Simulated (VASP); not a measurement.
# Fe (Fm-3m) in VASP: notebook

The runs below take Fe through single point, with PBE.

All numbers are computed with VASP 6.6.1; they aren't measurements. Logs are shortened: lines on timing, memory, paths and dates and some standing lists are left out, and cuts for length are marked.

## (1) The cell of the first run

The structure is cubic, space group Fm-3m (No. 225). The conventional cell has a = 3.640 Å, b = 3.640 Å, c = 3.640 Å, α = 90.00°, β = 90.00°, γ = 90.00°. Within 3.4 Å of Fe (site symmetry m-3m) lie 12 Fe at 2.57 Å.

This isn't the form of Fe at room conditions, which is bcc.

## (2) Single point, PBE

Contents of INCAR:

```
ALGO     = Normal         # electronic algorithm
EDIFF    = 1E-6           # SCF threshold, eV
ENCUT    = 520            # plane-wave cutoff, eV
GGA      = PE             # functional
ISIF     = 2              # what is computed and relaxed
ISMEAR   = 0              # smearing method
LASPH    = True           # aspherical terms in the spheres
LCHARG   = False          # write CHGCAR
LREAL    = False          # projectors in reciprocal space
LWAVE    = False          # write WAVECAR
NBANDS   = 10             # bands
NELM     = 60             # most SCF steps
PREC     = Accurate       # precision mode
SIGMA    = 0.05           # smearing width, eV
```

Contents of KPOINTS:

```
k-points
0
Gamma
  20 20 20
```

Contents of POSCAR:

```
Fe
1.0
    0.0000000000      1.8202118813      1.8202118813
    1.8202118813      0.0000000000      1.8202118813
    1.8202118813      1.8202118813      0.0000000000
Fe
1
Direct
    0.0000000000      0.0000000000      0.0000000000
```

Potentials or basis: VASP PAW PBE potentials, release 64 (Fe).

Command:

```sh
$ cat potpaw_PBE.64/Fe/POTCAR > POTCAR
$ mpirun -np 1 vasp_std > vasp.out
```

OUTCAR:

```text
EDIFF = 1E-6
   ENCUT = 520
   GGA = PE
   ISIF = 2
   ISMEAR = 0
   LASPH = True
   LREAL = False
   NELM = 60
   PREC = Accurate

 ion  position               nearest neighbor table
   1  0.000  0.000  0.000-

  LATTYP: Found a face centered cubic cell.
 ALAT       =     3.6404237626

  Lattice vectors:

 A1 = (   0.0000000000,   1.8202118813,   1.8202118813)
 A2 = (   1.8202118813,   0.0000000000,   1.8202118813)
 A3 = (   1.8202118813,   1.8202118813,   0.0000000000)

Analysis of symmetry for initial positions (statically):
=====================================================================
 Subroutine PRICEL returns:
 Original cell was already a primitive cell.

 Routine SETGRP: Setting up the symmetry group for a
 face centered cubic supercell.

 Subroutine GETGRP returns: Found 48 space group operations
 (whereof 48 operations were pure point group operations)
 out of a pool of 48 trial point group operations.

The static configuration has the point symmetry O_h .

Analysis of symmetry for dynamics (positions and initial velocities):
=====================================================================
 Subroutine PRICEL returns:
 Original cell was already a primitive cell.

 Routine SETGRP: Setting up the symmetry group for a
 face centered cubic supercell.

 Subroutine GETGRP returns: Found 48 space group operations
 (whereof 48 operations were pure point group operations)
 out of a pool of 48 trial point group operations.

The dynamic configuration has the point symmetry O_h .

 Subroutine INISYM returns: Found 48 space group operations
 (whereof 48 operations are pure point group operations),
 and found     1 'primitive' translations

----------------------------------------------------------------------------------------

                                     Primitive cell

  volume of cell :      12.0613

  direct lattice vectors                    reciprocal lattice vectors
     0.000000000  1.820211881  1.820211881    -0.274693295  0.274693295  0.274693295
     1.820211881  0.000000000  1.820211881     0.274693295 -0.274693295  0.274693295
     1.820211881  1.820211881  0.000000000     0.274693295  0.274693295 -0.274693295

  length of vectors
     2.574168329  2.574168329  2.574168329     0.475782744  0.475782744  0.475782744

  position of ions in fractional coordinates (direct lattice)
     0.000000000  0.000000000  0.000000000

  ion indices of the primitive-cell ions
   primitive index   ion index
                 1           1

----------------------------------------------------------------------------------------

 KPOINTS: k-points

Automatic generation of k-mesh.
 Grid dimensions read from file:
 generate k-points for:   20   20   20

 Generating k-lattice:

  Cartesian coordinates                     Fractional coordinates (reciprocal lattice)
    -0.013734665  0.013734665  0.013734665     0.050000000  0.000000000  0.000000000
     0.013734665 -0.013734665  0.013734665     0.000000000  0.050000000  0.000000000
     0.013734665  0.013734665 -0.013734665     0.000000000  0.000000000  0.050000000

  Length of vectors
     0.023789137  0.023789137  0.023789137

  Shift w.r.t. Gamma in fractional coordinates (k-lattice)
     0.000000000  0.000000000  0.000000000

 Subroutine IBZKPT returns following result:
 ===========================================

 Found    256 irreducible k-points:

 Following reciprocal coordinates:
            Coordinates               Weight
  0.000000  0.000000  0.000000      1.000000
  0.050000  0.000000  0.000000      8.000000
  0.100000  0.000000  0.000000      8.000000
  0.150000  0.000000  0.000000      8.000000
  0.200000  0.000000  0.000000      8.000000
  0.250000  0.000000  0.000000      8.000000
[... 16 lines left out ...]
 -0.400000  0.050000  0.000000     24.000000
 -0.350000  0.050000  0.000000     24.000000
 [... further k-points ...]
   k-points           NKPTS =    256   k-points in BZ     NKDIM =    256   number of bands    NBANDS=     10
   number of dos      NEDOS =    301   number of ions     NIONS =      1
   total plane-waves  NPLWV =   8000
   dimension x,y,z NGX =    20 NGY =   20 NGZ =   20
   dimension x,y,z NGXF=    40 NGYF=   40 NGZF=   40
   ions per type =               1
   NGX,Y,Z   is equivalent  to a cutoff of  12.92, 12.92, 12.92 a.u.
   NGXF,Y,Z  is equivalent  to a cutoff of  25.83, 25.83, 25.83 a.u.
 SYSTEM =  unknown system
   PREC   = accura    normal or accurate (medium, high low for compatibility)
   ISTART =      0    job   : 0-new  1-cont  2-samecut
   ICHARG =      2    charge: 1-file 2-atom 10-const
   ISPIN  =      1    spin polarized calculation?
   LNONCOLLINEAR =      F non collinear calculations
   LSORBIT =      F    spin-orbit coupling
   LASPH  =      T    aspherical Exc in radial PAW
   ENCUT  =  520.0 eV  38.22 Ry    6.18 a.u.   4.79  4.79  4.79*2*pi/ulx,y,z
   NELM   =     60;   NELMIN=  2; NELMDL= -5     # of ELM steps
   EDIFF  = 0.1E-05   stopping-criterion for ELM
   LREAL  =      F    real-space projection
   EDIFFG = 0.1E-04   stopping-criterion for IOM
   NSW    =      0    number of steps for IOM
   IBRION =     -1    ionic relax: 0-MD 1-quasi-New 2-CG
   NFREE  =      0    steps in history (QN), initial steepest desc. (CG)
   ISIF   =      2    stress and relaxation
   ISYM   =      2    0-nonsym 1-usesym 2-fastsym
   POTIM  = 0.5000    time-step for ionic-motion
   TEBEG  =    0.0;   TEEND  =   0.0 temperature during run
   PSTRESS=    0.0 pullay stress
   NELECT =       8.0000    total number of electrons
   NUPDOWN=      -1.0000    fix difference up-down
   EMIN   =  10.00;   EMAX   =-10.00  energy-range for DOS
   EFERMI =   0.00;   METHOD = LEGACY
   ISMEAR =     0;   SIGMA  =   0.05  broadening in eV -4-tet -1-fermi 0-gaus
   EFERMI_NEDOS =   21; number of points for ismear=-14 and -15
   IALGO  =     38    algorithm
   IMIX   =      4    mixing-type and parameters
     AMIX     =   0.40;   BMIX     =  1.00
     AMIX_MAG =   1.60;   BMIX_MAG =  1.00
  volume/ion in A,a.u.               =      12.06        81.39
  Fermi-wavevector in a.u.,A,eV,Ry     =   1.427709  2.697978 27.733457  2.038352
  Thomas-Fermi vector in A             =   2.547849
   LORBIT       =      0    0 simple, 1 ext, 2 COOP (PROOUT), +10 PAW based schemes
   GGA     = PE    functional components
   LHFCALC =     F    Hartree Fock is set to
   AEXX    =    0.0000 exact exchange contribution
   IVDW    =     0    specifies the selected vdW correction
   LEPSILON=     F    determine dielectric tensor
   LRPA    =     F    only Hartree local field effects (RPA)
 non-spin polarized calculation
 Gauss-broadening in eV      SIGMA  =   0.05
  energy-cutoff  :      520.00
  volume of cell :       12.06
 maximum number of plane-waves:       335
   NGX =  9   NGY =  9   NGZ =  9

 number of electron       8.0000007 magnetization

 Free energy of the ion-electron system (eV)
  ---------------------------------------------------
  ext. energy  EPLUGINS =         0.00000000
  ---------------------------------------------------
  free energy    TOTEN  =        -7.86202313 eV

  energy without entropy =       -7.85873970  energy(sigma->0) =       -7.86038142

 E-fermi :   5.1048     XC(G=0): -12.8329

 val. band max:        5.0980383747   @ k =   0.3000   0.2000   0.0000
 cond. band min:       5.1051208860   @ k =  -0.2500   0.2500   0.0500
 fundamental gap:      0.0070825113
 Fermi energy:         5.1047761560

 k-point     1 :       0.0000    0.0000    0.0000
  band No.  band energies     occupation
      1      -2.8073      2.00000
      2       3.8171      2.00000
      3       3.8171      2.00000
      4       3.8171      2.00000
      5       5.0308      1.96367
      6       5.0308      1.96367
      7      27.0399      0.00000
      8      31.3876      0.00000
      9      31.3876      0.00000
     10      31.3876      0.00000

 k-point     2 :       0.0500    0.0000    0.0000
  band No.  band energies     occupation
      1      -2.7135      2.00000
      2       3.7861      2.00000
      3       3.8421      2.00000
      4       3.8421      2.00000
      5       5.0192      1.98447
      6       5.0192      1.98447
      7      26.8732      0.00000
      8      30.1245      0.00000
      9      31.2101      0.00000
     10      31.2101      0.00000

 k-point     3 :       0.1000    0.0000    0.0000
  band No.  band energies     occupation
      1      -2.4361      2.00000
      2       3.6999      2.00000
      3       3.9088      2.00000
      4       3.9088      2.00000
      5       4.9927      1.99847
      6       4.9927      1.99847
      7      25.9800      0.00000
      8      28.6625      0.00000
      9      30.8244      0.00000
     10      30.8244      0.00000

 k-point     4 :       0.1500    0.0000    0.0000
  band No.  band energies     occupation
      1      -1.9875      2.00000
      2       3.5793      2.00000
      3       3.9909      2.00000
      4       3.9909      2.00000
      5       4.9775      1.99968
      6       4.9775      1.99968
      7      24.0737      0.00000
      8      28.0653      0.00000
      9      30.4104      0.00000
     10      30.4104      0.00000
[... 222 lines left out ...]
 k-point    22 :      -0.4500    0.0500    0.0000
  band No.  band energies     occupation
      1       1.1600      2.00000
      2       3.7088      2.00000
      3       3.7957      2.00000
      4       4.8374      2.00000
      5       5.8139      0.00000
      6       6.3241      0.00000
      7      12.1881      0.00000
      8      25.3662      0.00000
      9      28.1060      0.00000
     10      28.8272      0.00000

 k-point    23 :      -0.4000    0.0500    0.0000
  band No.  band energies     occupation
      1       1.0553      2.00000
      2       3.7565      2.00000
      3       3.8312      2.00000
      4       4.4034      2.00000
      5       5.6783      0.00000
      6       6.0831      0.00000
      7      13.2825      0.00000
      8      25.4489      0.00000
      9      28.0448      0.00000
     10      29.5330      0.00000

 k-point    24 :      -0.3500    0.0500    0.0000
  band No.  band energies     occupation
      1       0.7859      2.00000
      2       3.8179      2.00000
      3       3.8618      2.00000
      4       3.8966      2.00000
      5       5.4831      0.00000
      6       5.8357      0.00000
      7      14.9106      0.00000
      8      25.6288      0.00000
      9      28.2014      0.00000
     10      30.3589      0.00000

 [... further k-points ...]

------------------------ aborting loop because EDIFF is reached ----------------------------------------

  FORCE on cell =-STRESS in cart. coord.  units (eV):
  Direction    XX          YY          ZZ          XY          YZ          ZX
  --------------------------------------------------------------------------------------
  -------------------------------------------------------------------------------------
  Total       -2.3958340     -2.3958340     -2.3958340      0.0000000     -0.0000000      0.0000000
  in kB     -318.2522497   -318.2522497   -318.2522497      0.0000000     -0.0000000      0.0000000
  external PRESSURE =    -318.2522497 kB  Pullay stress =       0.0000000 kB

 VOLUME and BASIS-vectors are now :
 -----------------------------------------------------------------------------
  energy-cutoff  :      520.00
  volume of cell :       12.06
      direct lattice vectors                 reciprocal lattice vectors
     0.000000000  1.820211881  1.820211881    -0.274693295  0.274693295  0.274693295
     1.820211881  0.000000000  1.820211881     0.274693295 -0.274693295  0.274693295
     1.820211881  1.820211881  0.000000000     0.274693295  0.274693295 -0.274693295

 POSITION                                       TOTAL-FORCE (eV/Angst)
 -----------------------------------------------------------------------------------
      0.00000      0.00000      0.00000        -0.000000     -0.000000      0.000000
 -----------------------------------------------------------------------------------
    total drift:                                0.000000      0.000000      0.000000

  FREE ENERGIE OF THE ION-ELECTRON SYSTEM (eV)
  ---------------------------------------------------
  free  energy   TOTEN  =        -7.8620231314 eV

  energy  without entropy=       -7.8587397015  energy(sigma->0) =       -7.86038142
```

Run time: 25 s. Hardware: 1 thread of Intel Xeon Platinum 8488C (Sapphire Rapids), shared host; peak memory 0.15 GiB.

Results:

```
Free energy            : -7.8620 eV
Pressure               : -31.8 GPa
Band gap on the k mesh : zero (bands 4 and 5 overlap by 1.64 eV)
```

Levels at points of the mesh, in eV from the Fermi level:
| k point | band 1 | band 2 | band 3 | band 4 | band 5 | band 6 | band 7 | band 8 | band 9 |
| --- | --- | --- | --- | --- | --- | --- | --- | --- | --- |
| (0.00, 0.00, 0.00) | -7.91 | -1.29 | -1.29 | -1.29 | -0.07 | -0.07 | 21.94 | 26.28 | 26.28 |
| (0.50, 0.00, 0.00) | -3.99 | -1.35 | -1.35 | 0.24 | 0.76 | 0.76 | 6.84 | 20.60 | 24.04 |
| (0.50, 0.50, 0.00) | -3.93 | -3.31 | 0.74 | 0.98 | 0.98 | 2.88 | 10.02 | 14.54 | 14.54 |

Caveat: the cell stands under tension; the run has no spin polarisation.

## (3) Single point, PBE, collinear spin, ferromagnetic start (12.06 Å³/atom)

Contents of INCAR:

```
SYSTEM = Fe
PREC     = Accurate       ! precision mode
ENCUT    = 520            ! plane-wave cutoff, eV
EDIFF    = 1E-7           ! SCF threshold, eV
ISMEAR   = 0              ! smearing method
SIGMA    = 0.05           ! smearing width, eV
LREAL    = .False.        ! projectors in reciprocal space
LASPH    = .True.         ! aspherical terms in the spheres
NELM     = 150            ! most SCF steps
ALGO     = Fast           ! electronic algorithm
ISIF     = 2              ! what is computed and relaxed
LWAVE    = .False.        ! write WAVECAR
LCHARG   = .False.        ! write CHGCAR
ISPIN    = 2              ! spin polarisation
MAGMOM   = 2.92           ! initial moments
LORBIT   = 11             ! projections on sites
LMAXMIX  = 4              ! l up to which the mixer works
GGA      = PE             ! functional
NBANDS   = 14             ! bands
```

Contents of KPOINTS:

```
Automatic mesh
0
Gamma
  20 20 20
  0 0 0
```

POSCAR is that of step 2.

Potentials or basis: VASP PAW PBE potentials, release 64 (Fe).

Command:

```sh
$ cat potpaw_PBE.64/Fe/POTCAR > POTCAR
$ mpirun -np 1 vasp_std > vasp.out
```

Wall time 1.7 min (1 thread of Intel Xeon Platinum 8488C (Sapphire Rapids), shared host); peak memory 0.18 GiB.

It converged, with:

| Item | Value |
| --- | --- |
| Free energy | -8.0860 eV |
| Pressure | -0.2 GPa |
| Net moment | 2.61 μB per cell |
| Site moments | Fe +2.60 μB |
| Valence electrons inside the program's atomic spheres | Fe 7.15 |

Levels at points of the mesh, in eV from the Fermi level:
Spin up:
| k point | band 2 | band 3 | band 4 | band 5 | band 6 | band 7 | band 8 | band 9 |
| --- | --- | --- | --- | --- | --- | --- | --- | --- |
| (0.00, 0.00, 0.00) | -2.46 | -2.46 | -2.46 | -1.49 | -1.49 | 21.74 | 25.75 | 25.75 |
| (0.50, 0.00, 0.00) | -2.62 | -2.62 | -0.57 | -0.57 | -0.16 | 5.94 | 20.38 | 23.40 |
| (0.50, 0.50, 0.00) | -4.34 | -0.72 | -0.29 | -0.29 | 2.45 | 9.16 | 14.00 | 14.00 |
Spin down:
```csv
k point,band 1,band 2,band 3,band 4,band 5,band 6
"(0.00, 0.00, 0.00)",-8.12,-0.08,-0.08,-0.08,1.52,1.52
"(0.50, 0.00, 0.00)",-3.44,-0.05,-0.05,-0.02,2.30,2.30
"(0.50, 0.50, 0.00)",-3.17,-2.43,2.42,2.44,2.44,2.69
```
